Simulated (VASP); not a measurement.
# Cu in VASP: single point with PBEsol+D4

Aim: the single point of Cu with PBEsol+D4.

All numbers are computed with VASP 6.6.1; they aren't measurements. Logs are shortened: lines on timing, memory, paths and dates and some standing lists are left out, and cuts for length are marked.

## 1. The cell of the first run

The cell holds a slab with vacuum, 4 atoms: a = 2.457 Å, b = 2.457 Å, c = 23.021 Å, α = 90.00°, β = 90.00°, γ = 120.00°.

## 2. Single point, PBEsol+D4

Contents of INCAR:

```
SYSTEM = Cu
ALGO = Normal
DIPOL = 0.5 0.5 0.437
EDIFF = 1E-6
ENCUT = 520
GGA = PS
GGA_COMPAT = .FALSE.
IDIPOL = 3
ISIF = 2
ISMEAR = 1
IVDW = 13
LASPH = .TRUE.
LCHARG = .TRUE.
LDIPOL = .TRUE.
LELF = .TRUE.
LREAL = .FALSE.
LVACPOTAV = .TRUE.
LVHAR = .TRUE.
LWAVE = .FALSE.
NBANDS = 30
NELM = 120
NELMDL = -8
PREC = Accurate
SIGMA = 0.1
```

Contents of KPOINTS:

```
k-points
0
G
  15 15 1
  0 0 0
```

Contents of POSCAR:

```
Cu
1.0
    2.4568680386      0.0000000000      0.0000000000
   -1.2284340193      2.1277101352      0.0000000000
    0.0000000000      0.0000000000     23.0206405349
Cu
4
Direct
    0.0000000000      0.0000000000      0.3040749448
    0.6666666667      0.3333333333      0.3929452496
    0.3333333333      0.6666666667      0.4822180557
    1.0000000000      1.0000000000      0.5707105392
```

Potentials or basis: VASP PAW PBE potentials, release 64 (Cu).

Started as:

```bash
cat potpaw_PBE.64/Cu/POTCAR > POTCAR
mpirun -np 1 vasp_std > vasp.out
```

OUTCAR:

```text
SYSTEM = Cu
   EDIFF = 1E-6
   ENCUT = 520
   GGA = PS
   ISIF = 2
   ISMEAR = 1
   IVDW = 13
   LASPH = .TRUE.
   LREAL = .FALSE.
   NELM = 120
   NELMDL = -8
   PREC = Accurate

 ion  position               nearest neighbor table
   1  0.000  0.000  0.304-   2 2.49   2 2.49   2 2.49
   2  0.667  0.333  0.393-   1 2.49   1 2.49   1 2.49   3 2.50   3 2.50   3 2.50
   3  0.333  0.667  0.482-   4 2.48   4 2.48   4 2.48   2 2.50   2 2.50   2 2.50
   4  0.000  0.000  0.571-   3 2.48   3 2.48   3 2.48

  LATTYP: Found a hexagonal cell.
 ALAT       =     2.4568680386
 C/A-ratio  =     9.3699133096

  Lattice vectors:

 A1 = (   2.4568680386,   0.0000000000,   0.0000000000)
 A2 = (  -1.2284340193,   2.1277101352,   0.0000000000)
 A3 = (   0.0000000000,   0.0000000000,  23.0206405349)

Analysis of symmetry for initial positions (statically):
=====================================================================
 Subroutine PRICEL returns:
 Original cell was already a primitive cell.

 Routine SETGRP: Setting up the symmetry group for a
 hexagonal supercell.

 Subroutine GETGRP returns: Found  6 space group operations
 (whereof  6 operations were pure point group operations)
 out of a pool of 24 trial point group operations.

The static configuration has the point symmetry C_3v.

Analysis of symmetry for dynamics (positions and initial velocities):
=====================================================================
 Subroutine PRICEL returns:
 Original cell was already a primitive cell.

 Routine SETGRP: Setting up the symmetry group for a
 hexagonal supercell.

 Subroutine GETGRP returns: Found  6 space group operations
 (whereof  6 operations were pure point group operations)
 out of a pool of 24 trial point group operations.

The dynamic configuration has the point symmetry C_3v.

 Subroutine INISYM returns: Found  6 space group operations
 (whereof  6 operations are pure point group operations),
 and found     1 'primitive' translations

----------------------------------------------------------------------------------------

                                     Primitive cell

  volume of cell :     120.3405

  direct lattice vectors                    reciprocal lattice vectors
     2.456868039  0.000000000  0.000000000     0.407022267  0.234994416  0.000000000
    -1.228434019  2.127710135  0.000000000     0.000000000  0.469988831  0.000000000
     0.000000000  0.000000000 23.020640535     0.000000000  0.000000000  0.043439278

  length of vectors
     2.456868039  2.456868039 23.020640535     0.469988831  0.469988831  0.043439278

  position of ions in fractional coordinates (direct lattice)
     0.000000000  0.000000000  0.304074945
     0.666666667  0.333333333  0.392945250
     0.333333333  0.666666667  0.482218056
     0.000000000  0.000000000  0.570710539

  ion indices of the primitive-cell ions
   primitive index   ion index
                 1           1
                 2           2
                 3           3
                 4           4

----------------------------------------------------------------------------------------

 KPOINTS: k-points

Automatic generation of k-mesh.
 Grid dimensions read from file:
 generate k-points for:   15   15    1

 Generating k-lattice:

  Cartesian coordinates                     Fractional coordinates (reciprocal lattice)
     0.027134818  0.015666294  0.000000000     0.066666667  0.000000000  0.000000000
     0.000000000  0.031332589  0.000000000     0.000000000  0.066666667  0.000000000
     0.000000000  0.000000000  0.043439278     0.000000000  0.000000000  1.000000000

  Length of vectors
     0.031332589  0.031332589  0.043439278

  Shift w.r.t. Gamma in fractional coordinates (k-lattice)
     0.000000000  0.000000000  0.000000000

 Subroutine IBZKPT returns following result:
 ===========================================

 Found     27 irreducible k-points:

 Following reciprocal coordinates:
            Coordinates               Weight
  0.000000  0.000000  0.000000      1.000000
  0.066667  0.000000  0.000000      6.000000
  0.133333  0.000000  0.000000      6.000000
  0.200000  0.000000  0.000000      6.000000
  0.266667  0.000000  0.000000      6.000000
  0.333333  0.000000  0.000000      6.000000
[... 16 lines left out ...]
  0.333333  0.200000  0.000000     12.000000
  0.400000  0.200000  0.000000      6.000000
 [... further k-points ...]
   k-points           NKPTS =     27   k-points in BZ     NKDIM =     27   number of bands    NBANDS=     30
   number of dos      NEDOS =    301   number of ions     NIONS =      4
   total plane-waves  NPLWV =  58320
   dimension x,y,z NGX =    18 NGY =   18 NGZ =  180
   dimension x,y,z NGXF=    36 NGYF=   36 NGZF=  360
   ions per type =               4
   NGX,Y,Z   is equivalent  to a cutoff of  12.18, 12.18, 13.00 a.u.
   NGXF,Y,Z  is equivalent  to a cutoff of  24.36, 24.36, 26.00 a.u.
 SYSTEM =  Cu
   PREC   = accura    normal or accurate (medium, high low for compatibility)
   ISTART =      0    job   : 0-new  1-cont  2-samecut
   ICHARG =      2    charge: 1-file 2-atom 10-const
   ISPIN  =      1    spin polarized calculation?
   LNONCOLLINEAR =      F non collinear calculations
   LSORBIT =      F    spin-orbit coupling
   LASPH  =      T    aspherical Exc in radial PAW
   ENCUT  =  520.0 eV  38.22 Ry    6.18 a.u.   4.57  4.57 42.80*2*pi/ulx,y,z
   NELM   =    120;   NELMIN=  2; NELMDL= -8     # of ELM steps
   EDIFF  = 0.1E-05   stopping-criterion for ELM
   LREAL  =      F    real-space projection
   EDIFFG = 0.1E-04   stopping-criterion for IOM
   NSW    =      0    number of steps for IOM
   IBRION =     -1    ionic relax: 0-MD 1-quasi-New 2-CG
   NFREE  =      0    steps in history (QN), initial steepest desc. (CG)
   ISIF   =      2    stress and relaxation
   ISYM   =      2    0-nonsym 1-usesym 2-fastsym
   POTIM  = 0.5000    time-step for ionic-motion
   TEBEG  =    0.0;   TEEND  =   0.0 temperature during run
   PSTRESS=    0.0 pullay stress
   NELECT =      44.0000    total number of electrons
   NUPDOWN=      -1.0000    fix difference up-down
   EMIN   =  10.00;   EMAX   =-10.00  energy-range for DOS
   EFERMI =   0.00;   METHOD = LEGACY
   ISMEAR =     1;   SIGMA  =   0.10  broadening in eV -4-tet -1-fermi 0-gaus
   EFERMI_NEDOS =   21; number of points for ismear=-14 and -15
   IALGO  =     38    algorithm
   IMIX   =      4    mixing-type and parameters
     AMIX     =   0.40;   BMIX     =  1.00
     AMIX_MAG =   1.60;   BMIX_MAG =  1.00
  volume/ion in A,a.u.               =      30.09       203.02
  Fermi-wavevector in a.u.,A,eV,Ry     =   1.170636  2.212181 18.645265  1.370388
  Thomas-Fermi vector in A             =   2.307091
   LORBIT       =      0    0 simple, 1 ext, 2 COOP (PROOUT), +10 PAW based schemes
   GGA     = PS    functional components
   LHFCALC =     F    Hartree Fock is set to
   AEXX    =    0.0000 exact exchange contribution
   IVDW    =    13    specifies the selected vdW correction
   LEPSILON=     F    determine dielectric tensor
   LRPA    =     F    only Hartree local field effects (RPA)
 non-spin polarized calculation
 Methfessel and Paxton  Order N= 1 SIGMA  =   0.10
  energy-cutoff  :      520.00
  volume of cell :      120.34
 maximum number of plane-waves:      3288
   NGX =  9   NGY =  9   NGZ = 85

 dipolmoment           0.000000      0.000000      0.000006 electrons x Angstroem

 number of electron      44.0000031 magnetization

 dipolmoment           0.000000      0.000000     -0.000097 electrons x Angstroem

 Free energy of the ion-electron system (eV)
  ---------------------------------------------------
  ext. energy  EPLUGINS =         0.00000000
  ---------------------------------------------------
  free energy    TOTEN  =       -16.09609406 eV

  energy without entropy =      -16.09400437  energy(sigma->0) =      -16.09539750

 E-fermi :  -0.0863     XC(G=0):  -5.6169

 val. band max:       -0.1030895368   @ k =   0.2667   0.2000   0.0000
 cond. band min:      -0.0854710047   @ k =   0.1333   0.0667   0.0000
 fundamental gap:      0.0176185321
 Fermi energy:        -0.0863187835

 k-point     1 :       0.0000    0.0000    0.0000
  band No.  band energies     occupation
      1      -9.7919      2.00000
      2      -8.4176      2.00000
      3      -6.6805      2.00000
      4      -5.8615      2.00000
      5      -3.6400      2.00000
      6      -3.5077      2.00000
[... 22 lines left out ...]
     29       5.9041      0.00000
     30       7.6366      0.00000

 k-point     2 :       0.0667    0.0000    0.0000
  band No.  band energies     occupation
      1      -9.6372      2.00000
      2      -8.2697      2.00000
      3      -6.5439      2.00000
      4      -5.7483      2.00000
      5      -3.6735      2.00000
      6      -3.5817      2.00000
[... 22 lines left out ...]
     29       6.0268      0.00000
     30       7.7768      0.00000

 k-point     3 :       0.1333    0.0000    0.0000
  band No.  band energies     occupation
      1      -9.1815      2.00000
      2      -7.8392      2.00000
      3      -6.1579      2.00000
      4      -5.4345      2.00000
      5      -3.8361      2.00000
      6      -3.7138      2.00000
[... 22 lines left out ...]
     29       6.4032      0.00000
     30       8.2001      0.00000

 k-point     4 :       0.2000    0.0000    0.0000
  band No.  band energies     occupation
      1      -8.4546      2.00000
      2      -7.1760      2.00000
      3      -5.6224      2.00000
      4      -5.0183      2.00000
      5      -4.0878      2.00000
      6      -3.8370      2.00000
[... 616 lines left out ...]
     29       9.5746      0.00000
     30      10.1178      0.00000

 k-point    23 :       0.3333    0.2000    0.0000
  band No.  band energies     occupation
      1      -5.0495      2.00000
      2      -4.9681      2.00000
      3      -4.6318      2.00000
      4      -4.5879      2.00000
      5      -4.2907      2.00000
      6      -4.0927      2.00000
[... 22 lines left out ...]
     29       8.8172      0.00000
     30       9.9931      0.00000

 k-point    24 :       0.4000    0.2000    0.0000
  band No.  band energies     occupation
      1      -4.9717      2.00000
      2      -4.9514      2.00000
      3      -4.6257      2.00000
      4      -4.5047      2.00000
      5      -4.3333      2.00000
      6      -4.1188      2.00000
[... 22 lines left out ...]
     29       9.0603      0.00000
     30       9.9464      0.00000

 [... further k-points ...]

------------------------ aborting loop because EDIFF is reached ----------------------------------------

  DFT-D4 for vdW energy calculation

  Edisp (eV):   -1.02595

  FORCE on cell =-STRESS in cart. coord.  units (eV):
  Direction    XX          YY          ZZ          XY          YZ          ZX
  --------------------------------------------------------------------------------------
  -------------------------------------------------------------------------------------
  Total       0.82873     0.82873     0.48246     0.00000     0.00000     0.00000
  in kB      11.03345    11.03345     6.42332     0.00000     0.00000     0.00000
  external pressure =        9.50 kB  Pullay stress =        0.00 kB

 VOLUME and BASIS-vectors are now :
 -----------------------------------------------------------------------------
  energy-cutoff  :      520.00
  volume of cell :      120.34
      direct lattice vectors                 reciprocal lattice vectors
     2.456868039  0.000000000  0.000000000     0.407022267  0.234994416  0.000000000
    -1.228434019  2.127710135  0.000000000     0.000000000  0.469988831  0.000000000
     0.000000000  0.000000000 23.020640535     0.000000000  0.000000000  0.043439278

 POSITION                                       TOTAL-FORCE (eV/Angst)
 -----------------------------------------------------------------------------------
      0.00000      0.00000      7.00000        -0.000000      0.000000     -0.062838
      1.22843      0.70924      9.04585        -0.000000      0.000000     -0.011661
     -0.00000      1.41847     11.10097        -0.000000      0.000000     -0.033694
      0.00000      0.00000     13.13812         0.000000      0.000000      0.108193
 -----------------------------------------------------------------------------------
    total drift:                               -0.000000     -0.000000      0.000347

  FREE ENERGIE OF THE ION-ELECTRON SYSTEM (eV)
  ---------------------------------------------------
  free  energy   TOTEN  =       -17.1220462336 eV

  energy  without entropy=      -17.1199565454  energy(sigma->0) =      -17.12134967

 vacuum level on the upper side and lower side of the slab         4.920         4.923
```

Run time: 7.1 min. Hardware: 1 thread of Intel Xeon 8481C, shared host; peak memory 0.26 GiB.

Results:

```
Free energy                : -17.1220 eV
Largest force              : 0.108 eV/Å
Band gap on the k mesh     : zero (bands 22 and 23 overlap by 5.75 eV)
Dispersion energy per atom : -0.256 eV
```

Forces on the atoms (eV/Å):
```
Cu   0.000  0.000 -0.063
Cu   0.000  0.000 -0.012
Cu   0.000  0.000 -0.034
Cu   0.000  0.000  0.108
```

Levels at points of the mesh, in eV from the Fermi level:
```csv
k point,band 18,band 19,band 20,band 21,band 22,band 23,band 24,band 25,band 26,band 27
"(0.00, 0.00, 0.00)",-2.17,-2.17,-1.81,-1.81,-1.70,-1.70,-1.43,-0.55,4.47,4.70
```

Caveat: the PAW data sets were made with another functional, which shifts forces and pressure a little.
